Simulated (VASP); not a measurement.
The system is LaP.

```
La P
1.0
     0.00000    3.31641    3.31641
     3.31641    0.00000    3.31641
     3.31641    3.31641    0.00000
La P
1 1
Direct
  0.00000 0.00000 0.00000
  0.25000 0.25000 0.25000
```

Base run:

```yaml
Program: VASP 6.6.1
Functional: PBE
Potentials_or_basis: VASP PAW PBE potentials, release 64 (La, P)
Cutoff: 500 eV
k_mesh: 6 × 6 × 6
Occupations: fermi-dirac, width 0.02 eV
Spin: no spin polarisation
```

Its results: band gap on the k mesh 1.55 eV; pressure -0.2 GPa.

Task: The run is repeated on the same cell with these changes: functional from PBE to r2SCAN; cutoff from 500 eV to 550 eV; occupations from fermi-dirac, width 0.02 eV to gaussian, width 0.01 eV. What comes out?

Result: Band gap on the k mesh 1.77 eV; pressure -0.1 GPa.

Caveats: the structure was generated, so it needn't be the stable form of LaP; spin-orbit coupling is left out, which moves the levels of the heavy elements; the PAW data sets were made with another functional, which shifts forces and pressure a little (at least some runs).

A k mesh can miss the band edges.

Wall time of the runs with 2 atoms in the input: PBE single point, 26 s on one MPI rank of Intel Xeon 8481C; r2SCAN single point, 98 s on one MPI rank of Intel Xeon (Emerald Rapids). Launch command: `mpirun -np 1 vasp_std > vasp.out`. Each time covers all that its run computed. The hosts were shared, so the times are rough.
